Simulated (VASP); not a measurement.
SiSeS, 3 atoms in the cell. The cell holds a slab with vacuum, 3 atoms: a = 3.379 Å, b = 3.379 Å, c = 29.172 Å, α = 90.00°, β = 90.00°, γ = 120.00°. 

| Property | Result |
| --- | --- |
| Program | VASP 6.6.1 |
| Task | single point |
| Functional | HSE06 |
| Potentials or basis | VASP PAW PBE potentials, release 64 (Si, S, Se) |
| Cutoff | 520 eV |
| k mesh | 6 × 6 × 1 |
| Occupations | fermi-dirac, width 0.02 eV |
| Spin | no spin polarisation |
| Dipole correction | yes |
| Grid for exact exchange (PRECFOCK) | Normal |
| Further INCAR settings | ALGO = Normal; EDIFF = 1e-06; NBANDS = 15 |
| Share of exact exchange | 0.25 |
| Screening parameter | 0.2079 1/Å |

Potentials or basis: VASP PAW PBE potentials, release 64 (Si, S, Se).

The run is started by

```sh
$ cat potpaw_PBE.64/Si/POTCAR potpaw_PBE.64/S/POTCAR potpaw_PBE.64/Se/POTCAR > POTCAR
$ cp INCAR.step1 INCAR
$ mpirun -np 1 vasp_std > vasp.out
$ cp INCAR.step2 INCAR
$ mpirun -np 1 vasp_std > vasp.out
```

Hardware: 1 thread of Intel(R) Xeon(R) 6975P-C (Granite Rapids), on a shared host.

Question: Estimate the wall time of this run.

Answer: It took 7 min on 1 thread of Intel(R) Xeon(R) 6975P-C (Granite Rapids), on a shared host, peak memory 0.58 GiB. Counts: k points 7.
